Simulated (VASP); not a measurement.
Here is a VASP 6.6.1 calculation.

Contents of INCAR:

```
  PREC = Accurate
  ENCUT = 520
  EDIFF = 1E-6
  ISMEAR = 0
  SIGMA = 0.02
  LREAL = False
  LASPH = True
  NELM = 60
  ALGO = Normal
  ISIF = 2
  LWAVE = False
  LCHARG = False
  NBANDS = 25
```

The input KPOINTS:

```
Automatic mesh
0
Gamma
  4 4 6
```

Contents of POSCAR:

```
SiO2
1.0
   -2.3885848797      2.4146137571      3.7697606263
    2.3704856368     -2.3478870885      3.7159729780
    2.4211115729      2.3804137817     -3.7274496093
Si O
2 4
Direct
   -0.0307515946     -0.0022305666     -0.0007496808
    0.7266070421      0.2897720004      0.5390523173
    0.9500067252      0.6383290985      0.8484468233
    0.3664321211      0.2330867362      0.3625046623
    0.7375185214      0.1218099156      0.1393711296
    0.8822663358      0.0196771364      0.6449320950
```

Potentials or basis: VASP PAW LDA potentials, release 64 (Si, O).

Command:

```console
$ cat potpaw_LDA.64/Si/POTCAR potpaw_LDA.64/O/POTCAR > POTCAR
$ mpirun -np 1 vasp_std > vasp.out
```

(1) What does it give for the band gap on the k mesh?

(2) Predict the largest force.

(3) Estimate the pressure.

Answers

(1) 5.43 eV, direct.

(2) 8.168 eV/Å.

(3) 5.6 GPa.

Caveat: forces of over 1 eV/Å act on the atoms, so gaps and moduli don't describe the material at rest.

Cost: the LDA single point behind this (6 atoms in its input) needed 2.1 min on one MPI rank of Intel Xeon Platinum 8488C (Sapphire Rapids). The host was shared, so the time is rough.
